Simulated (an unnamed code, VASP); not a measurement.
One calculation of SrTiO3, two programs

File INCAR:

```
SYSTEM = SrTiO3
PREC     = Accurate       ! precision mode
ENCUT    = 520            ! plane-wave cutoff, eV
EDIFF    = 1E-6           ! SCF threshold, eV
ISMEAR   = 0              ! smearing method
SIGMA    = 0.05           ! smearing width, eV
LREAL    = .False.        ! projectors in reciprocal space
LASPH    = .True.         ! aspherical terms in the spheres
NELM     = 60             ! most SCF steps
ALGO     = Normal         ! electronic algorithm
ISIF     = 2              ! what is computed and relaxed
LWAVE    = .False.        ! write WAVECAR
LCHARG   = .False.        ! write CHGCAR
GGA      = PE             ! functional
NBANDS   = 51             ! bands
```

Contents of KPOINTS:

```
Automatic mesh
0
Gamma
  8 8 8
  0 0 0
```

File POSCAR:

```
SrTiO3
1.0
   -2.7777137596      2.8332680348      3.9464442078
    2.7777137596     -2.8332680348      3.9464442078
    2.7777137596      2.8332680348     -3.9464442078
Sr Ti O
2 2 6
Direct
    0.7500000000      0.2500000000      0.5000000000
    0.2500000000      0.7500000000      0.5000000000
    0.0000000000      0.0000000000      0.0000000000
    0.5000000000      0.5000000000      0.0000000000
    0.2500000000      0.2500000000      0.0000000000
    0.7500000000      0.7500000000      0.0000000000
    0.7281949606      0.2281949606      0.9563899212
    0.2281949606      0.2718050394      0.5000000000
    0.2718050394      0.7718050394      0.0436100788
    0.7718050394      0.7281949606      0.5000000000
```

Input for the unnamed code:

```yaml
crystal:
  lattice:
    - [-2.7777137596, 2.8332680348, 3.9464442078]
    - [2.7777137596, -2.8332680348, 3.9464442078]
    - [2.7777137596, 2.8332680348, -3.9464442078]
  atoms:
    - { symbol: Sr, position: [0.75, 0.25, 0.5] }
    - { symbol: Sr, position: [0.25, 0.75, 0.5] }
    - { symbol: Ti, position: [0.0, 0.0, 0.0] }
    - { symbol: Ti, position: [0.5, 0.5, 0.0] }
    - { symbol: O, position: [0.25, 0.25, 0.0] }
    - { symbol: O, position: [0.75, 0.75, 0.0] }
    - { symbol: O, position: [0.7281949606, 0.2281949606, 0.9563899212] }
    - { symbol: O, position: [0.2281949606, 0.2718050394, 0.5] }
    - { symbol: O, position: [0.2718050394, 0.7718050394, 0.0436100788] }
    - { symbol: O, position: [0.7718050394, 0.7281949606, 0.5] }
basis:
  ecutwfc: 420
kpoints:
  mp_grid: { grid: [8, 8, 8] }
hamiltonian:
  xc: pbe
scf:
  occupations: { method: gaussian, width: 0.05 }
output:
  forces: true
  stress: true
  eigenvalues: true
```

Change from the starting cell: strain +0.0200 x Voigt [0, 1, 0, 0, 0, 0], atoms carried along.

Alike in both runs: task single point; functional PBE; k mesh 8 × 8 × 8; occupations gaussian, width 0.05 eV; no spin polarisation.

```csv
,VASP,unnamed code
version,VASP 6.6.1,unnamed code
potentials or method,"VASP PAW PBE potentials, release 64 (Sr_sv, Ti_sv, O)","scalar-relativistic, plane waves, PAW"
plane-wave cutoff (eV),520,420
valence electrons in the cell,80,80
```

The unnamed code gave:

* gap on the k mesh at the Fermi level (eV): 1.85
* least direct gap on the mesh (eV): 1.85
* pressure (GPa): -3.2
* traceless stress, the component that is largest in VASP (GPa): -2.71
* rms of the force components (eV/Å): 0.009

Problem. Estimate VASP's values.

Solution. gap on the k mesh at the Fermi level (eV): 1.82; least direct gap on the mesh (eV): 1.82; pressure (GPa): -2.6; traceless stress, the component that is largest in VASP (GPa): -2.74; rms of the force components (eV/Å): 0.010.

Atom by atom the forces differ by 0.001 eV/Å (rms over components).

Run times:

|  | unnamed code | VASP |
| --- | --- | --- |
| wall time | 42 s | not given |
| run on | 2 threads | 1 core |
| processor | Intel Xeon at 2.5 GHz (Skylake/Cascade Lake) | Intel Xeon 8259CL |
| launch command | `dft run input.yaml --threads 2 --pin off --max-ram 5120MiB --backend cpu --events-out ev --progress --plain --runs-dir out` | `mpirun -np 1 vasp_std > vasp.out` |

Each time is that of a single run on a host shared with other jobs, which can slow it. A time includes anything else that the run computed. The unnamed code was a development build. These times show the scale of the cost.
